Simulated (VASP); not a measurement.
**Li33F32 (a cell with a defect): relaxation of the atoms with PBEsol**

Li33F32 (a cell with a defect):

```
F Li
1.0
     8.01519    0.00000    0.00000
     0.00000    8.01519    0.00000
     0.00000    0.00000    8.01519
F Li
32 33
Cartesian
  2.0153 8.0091 7.9949
  2.0059 0.0065 4.0369
  1.9877 4.0473 0.0391
  1.9890 4.0107 4.0390
  6.0177 7.9872 0.0048
  6.0188 0.0130 4.0118
  6.0156 4.0183 0.0013
  6.0082 4.0498 3.9974
  7.9954 2.0281 0.0048
  7.9968 2.0285 4.0064
  0.0151 6.0068 0.0191
  7.9986 6.0138 4.0106
  4.0382 2.0475 7.9978
  4.0271 1.9989 4.0195
  3.9754 6.0197 7.9974
  3.9945 5.9981 4.0294
  0.0368 7.9783 2.0194
  8.0088 8.0060 6.0235
  7.9982 4.0282 2.0148
  0.0050 3.9971 6.0268
  3.9952 0.0097 2.0166
  4.0268 0.0237 6.0171
  3.9887 3.9691 2.0409
  4.0104 4.0217 6.0178
  2.0187 2.0164 2.0211
  1.9866 1.9900 6.0006
  2.0087 6.0100 2.0142
  2.0116 6.0111 6.0061
  6.0211 1.9966 1.9924
  6.0025 2.0367 6.0030
  5.9953 6.0282 2.0299
  6.0373 6.0198 6.0250
  7.9904 8.0111 0.0198
  7.9855 7.9918 4.0372
  8.0047 4.0216 7.9791
  8.0016 4.0027 3.9953
  4.0305 0.0075 0.0308
  4.0104 0.0180 4.0437
  3.9902 3.9708 0.0164
  3.0076 2.9980 4.0142
  1.9941 1.9782 7.9818
  2.0212 1.9466 4.0135
  1.9711 6.0131 0.0042
  1.9678 6.0288 4.0493
  6.0162 1.9716 0.0101
  6.0335 1.9888 3.9932
  6.0109 6.0599 8.0133
  6.0104 6.0096 4.0497
  2.0383 0.0056 2.0160
  1.9910 0.0223 6.0150
  2.0062 3.9935 1.9766
  2.0057 4.0009 6.0233
  6.0181 8.0077 1.9901
  6.0077 0.0099 6.0222
  6.0251 3.9934 1.9921
  5.9820 4.0058 6.0265
  8.0088 2.0171 2.0169
  0.0248 2.0119 6.0078
  0.0043 6.0030 2.0273
  0.0191 5.9983 5.9903
  4.0130 1.9798 1.9744
  4.0174 2.0046 6.0196
  4.0265 6.0038 1.9700
  3.9729 5.9851 5.9882
  4.9895 4.9966 4.0200
```

| Property | Result |
| --- | --- |
| Program | VASP 6.6.1 |
| Task | relaxation of the atoms |
| Functional | PBEsol |
| Potentials or basis | VASP PAW PBE potentials, release 64 (F, Li_sv) |
| Cutoff | 520 eV |
| k mesh | 1 × 1 × 1, shifted |
| Occupations | fermi-dirac, width 0.05 eV |
| Spin | no spin polarisation |
| Dipole correction | no |
| Charge | 1 |
| Further INCAR settings | LREAL = Auto; ALGO = Normal; EDIFF = 1e-06; ISYM = 0; IBRION = 2; EDIFFG = -0.03; NSW = 100; NELECT = 322.0 |

```json
{
 "Energy gained by relaxing": "94.6 meV/atom",
 "Ionic steps": "18",
 "Largest force after relaxing": "0.024 eV/Å"
}
```

Forces on the atoms (eV/Å):
```
F    0.001  0.003 -0.001
F    0.012 -0.014  0.001
F    0.000 -0.001  0.000
F   -0.022  0.000 -0.002
F   -0.002 -0.003 -0.001
F   -0.012 -0.006 -0.002
F    0.000 -0.002  0.004
F    0.021  0.004 -0.003
F    0.005  0.002  0.000
F   -0.001  0.014  0.001
F   -0.001  0.002 -0.003
F    0.006 -0.013 -0.003
F    0.002 -0.002  0.002
F   -0.017  0.005  0.000
F   -0.001 -0.001  0.001
F    0.013 -0.010 -0.004
F    0.001 -0.001 -0.001
F    0.000  0.000  0.004
F    0.000  0.001  0.009
F    0.000  0.001 -0.013
F   -0.003 -0.002  0.003
F   -0.001 -0.004 -0.008
F    0.003  0.000  0.001
F    0.001  0.001  0.012
F   -0.003 -0.003  0.002
F    0.000 -0.005 -0.001
F    0.005 -0.003 -0.006
F    0.003 -0.001 -0.005
F   -0.006  0.007 -0.006
F   -0.004  0.002  0.001
F    0.003  0.002 -0.003
F   -0.001 -0.003 -0.007
Li   0.001  0.002 -0.002
Li  -0.004  0.005  0.002
Li   0.001 -0.001  0.002
Li   0.000  0.000  0.000
Li  -0.002 -0.003 -0.001
Li   0.002  0.000 -0.002
Li   0.001  0.002  0.007
Li   0.016 -0.008  0.003
Li  -0.009 -0.004  0.004
Li   0.002  0.020 -0.003
Li   0.003  0.000 -0.002
Li   0.003 -0.001 -0.004
Li   0.001  0.000 -0.001
Li   0.001 -0.003  0.002
Li   0.007  0.002  0.002
Li  -0.012 -0.003 -0.006
Li  -0.003 -0.006 -0.009
Li  -0.002 -0.005  0.007
Li  -0.001  0.001  0.001
Li   0.002 -0.001  0.006
Li   0.000  0.008 -0.002
Li   0.002  0.003  0.002
Li  -0.002 -0.001 -0.002
Li   0.003  0.001  0.008
Li  -0.010  0.001 -0.003
Li  -0.004 -0.006  0.004
Li   0.008  0.001 -0.007
Li   0.006  0.002  0.006
Li  -0.001  0.003  0.002
Li   0.000  0.000  0.003
Li  -0.001  0.003 -0.002
Li   0.002  0.001  0.004
Li  -0.015  0.016  0.010
```

The path:
```
step  energy change (eV)  largest force (eV/Å)  pressure (GPa)
   1              0.0000                6.7248            2.60
   2             -4.7579                1.9147            0.00
   3             -4.7614                2.0813            0.00
   4             -5.5829                0.8966            0.00
   5             -5.7500                0.7550            0.14
   6             -5.9566                0.4558            0.03
   7             -5.9940                0.5832            0.03
   8             -6.0686                0.2988           -0.06
   9             -6.0741                0.3624           -0.07
  10             -6.1188                0.1897           -0.07
  11             -6.1271                0.2660           -0.05
  12             -6.1422                0.1026            0.01
  13             -6.1423                0.1006            0.01
  14             -6.1470                0.0487            0.01
  15             -6.1479                0.0579            0.01
  16             -6.1495                0.0450            0.01
  17             -6.1496                0.0576            0.01
  18             -6.1504                0.0242            0.00
```

Final structure:
```cif
data_structure
_symmetry_space_group_name_H-M 'P 1'
_symmetry_Int_Tables_number 1
_cell_length_a 8.0152
_cell_length_b 8.0152
_cell_length_c 8.0152
_cell_angle_alpha 90.000
_cell_angle_beta 90.000
_cell_angle_gamma 90.000
_cell_volume 514.92
loop_
_atom_site_label
_atom_site_type_symbol
_atom_site_fract_x
_atom_site_fract_y
_atom_site_fract_z
_atom_site_occupancy
F1 F 0.25065 0.00250 0.00095 1
F2 F 0.24520 0.99604 0.50086 1
F3 F 0.25631 0.49939 0.00048 1
F4 F 0.22619 0.50827 0.50090 1
F5 F 0.74942 0.99801 0.00082 1
F6 F 0.75488 0.00342 0.50094 1
F7 F 0.74332 0.50068 0.00042 1
F8 F 0.77296 0.49343 0.50066 1
F9 F 0.00235 0.25076 0.00082 1
F10 F 0.99596 0.24530 0.50074 1
F11 F 0.99770 0.74950 0.00088 1
F12 F 0.00310 0.75490 0.50097 1
F13 F 0.49923 0.25658 0.00043 1
F14 F 0.50838 0.22627 0.50078 1
F15 F 0.50038 0.74355 0.00062 1
F16 F 0.49309 0.77343 0.50085 1
F17 F 0.00018 0.00023 0.24953 1
F18 F 0.00000 0.00012 0.75219 1
F19 F 0.99981 0.50006 0.24472 1
F20 F 0.99981 0.50010 0.75658 1
F21 F 0.50015 0.99997 0.24485 1
F22 F 0.49996 0.00021 0.75662 1
F23 F 0.49968 0.49995 0.29004 1
F24 F 0.49920 0.49939 0.70964 1
F25 F 0.25396 0.25391 0.26043 1
F26 F 0.25306 0.25325 0.74187 1
F27 F 0.25006 0.74991 0.24789 1
F28 F 0.25011 0.74999 0.75370 1
F29 F 0.74994 0.25017 0.24774 1
F30 F 0.74992 0.25042 0.75352 1
F31 F 0.74656 0.74674 0.25893 1
F32 F 0.74645 0.74678 0.74292 1
Li1 Li 0.00001 0.00008 0.00111 1
Li2 Li 0.99947 0.99940 0.50118 1
Li3 Li 0.99962 0.50030 0.00050 1
Li4 Li 0.99962 0.50031 0.50100 1
Li5 Li 0.50007 0.00022 0.00071 1
Li6 Li 0.50046 0.99987 0.50145 1
Li7 Li 0.49971 0.50002 0.00059 1
Li8 Li 0.41453 0.41479 0.49698 1
Li9 Li 0.25051 0.25054 0.00016 1
Li10 Li 0.22114 0.22078 0.50150 1
Li11 Li 0.24802 0.75188 0.00071 1
Li12 Li 0.24523 0.75463 0.50100 1
Li13 Li 0.75186 0.24838 0.00061 1
Li14 Li 0.75461 0.24549 0.50054 1
Li15 Li 0.74931 0.74987 0.00058 1
Li16 Li 0.77698 0.77711 0.50106 1
Li17 Li 0.24931 0.99861 0.24828 1
Li18 Li 0.24913 0.99867 0.75362 1
Li19 Li 0.24048 0.50454 0.24609 1
Li20 Li 0.24123 0.50424 0.75389 1
Li21 Li 0.75110 0.00109 0.24807 1
Li22 Li 0.75084 0.00150 0.75357 1
Li23 Li 0.75889 0.49617 0.24662 1
Li24 Li 0.75855 0.49596 0.75431 1
Li25 Li 0.99882 0.24919 0.24795 1
Li26 Li 0.99847 0.24947 0.75351 1
Li27 Li 0.00095 0.75108 0.24822 1
Li28 Li 0.00102 0.75098 0.75352 1
Li29 Li 0.50462 0.24047 0.24613 1
Li30 Li 0.50415 0.24169 0.75390 1
Li31 Li 0.49598 0.75898 0.24676 1
Li32 Li 0.49572 0.75889 0.75447 1
Li33 Li 0.58204 0.58221 0.50108 1
```

Levels at points of the mesh, in eV from the Fermi level:
```tsv
k point	band 159	band 160	band 161	band 162	band 163	band 164
(0.25, 0.25, 0.25)	-1.42	-1.39	-1.38	8.06	8.86	8.91
```

Wall time 33 min on 1 × NVIDIA H100 80GB with 1 thread of AMD EPYC 7R13 Processor (Zen 3), with other jobs on the host, peak memory 1.6 GiB.

Caveat: the cell carries a net charge on a neutralising background, which shifts energy and pressure; the cell is charged against a uniform background, so pressure and absolute levels hang on convention; the cutoff is under 1.25 times the usual one of these potentials, so pressure, stress and relaxed cells hold a basis-set (Pulay) error; the PAW data sets were made with another functional, which shifts forces and pressure a little.
